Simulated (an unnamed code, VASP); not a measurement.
**One calculation of Ga8Sb5P3, two programs**

```
Ga Sb P
1.0
     0.00000    5.86769    5.86769
     5.86769    0.00000    5.86769
     5.86769    5.86769    0.00000
Ga Sb P
8 5 3
Direct
  0.00000 0.00000 0.00000
  0.00000 0.00000 0.50000
  0.00000 0.50000 0.00000
  0.00000 0.50000 0.50000
  0.50000 0.00000 0.00000
  0.50000 0.00000 0.50000
  0.50000 0.50000 0.00000
  0.50000 0.50000 0.50000
  0.12500 0.12500 0.12500
  0.12500 0.12500 0.62500
  0.12500 0.62500 0.12500
  0.12500 0.62500 0.62500
  0.62500 0.12500 0.12500
  0.62500 0.12500 0.62500
  0.62500 0.62500 0.12500
  0.62500 0.62500 0.62500
```

Alike in both runs: task single point; functional PBEsol; k mesh 4 × 4 × 4; occupations gaussian, width 0.1 eV; no spin polarisation.

|  | VASP | unnamed code |
| --- | --- | --- |
| version | VASP 6.6.1 | unnamed code |
| potentials or method | VASP PAW PBE potentials, release 64 (Ga_d, Sb, P) | scalar-relativistic, plane waves, PAW |
| plane-wave cutoff (eV) | 500 | 420 |
| valence electrons in the cell | 144 | 194 |

```csv
,VASP,unnamed code,unnamed code less VASP
gap on the k mesh at the Fermi level (eV),0.10,0.10,+0.003
least direct gap on the mesh (eV),0.10,0.10,+0.003
pressure (GPa),1.0,0.9,-0.10
"traceless stress, the component that is largest in VASP (GPa)",0.06,0.06,0.000
rms of the force components (eV/Å),0.630,0.624,-0.0060
```

VASP's potentials were made for PBE, not for PBEsol. Atom by atom the forces differ by 0.006 eV/Å (rms over components). VASP's potentials hold 144 valence electrons a cell and the unnamed code's 194, so a difference there can come from the potentials and not from the codes.

Neither program's run includes spin-orbit coupling.

How long it took:

|  | VASP | unnamed code |
| --- | --- | --- |
| wall time | not given | 16 s |
| run on | 1 core | 4 threads |
| processor | virtual AMD Turin | Arm Neoverse V2 |
| launch command | `mpirun -np 1 vasp_std > vasp.out` | `dft run input.yaml --threads 4 --pin off --max-ram 10240MiB --backend cpu --events-out ev --progress --plain --runs-dir out` |

Each run was timed once on a host shared with other jobs, which can slow it. A run may also have computed things that aren't shown. The unnamed code was a development build. These times show the scale of the cost.
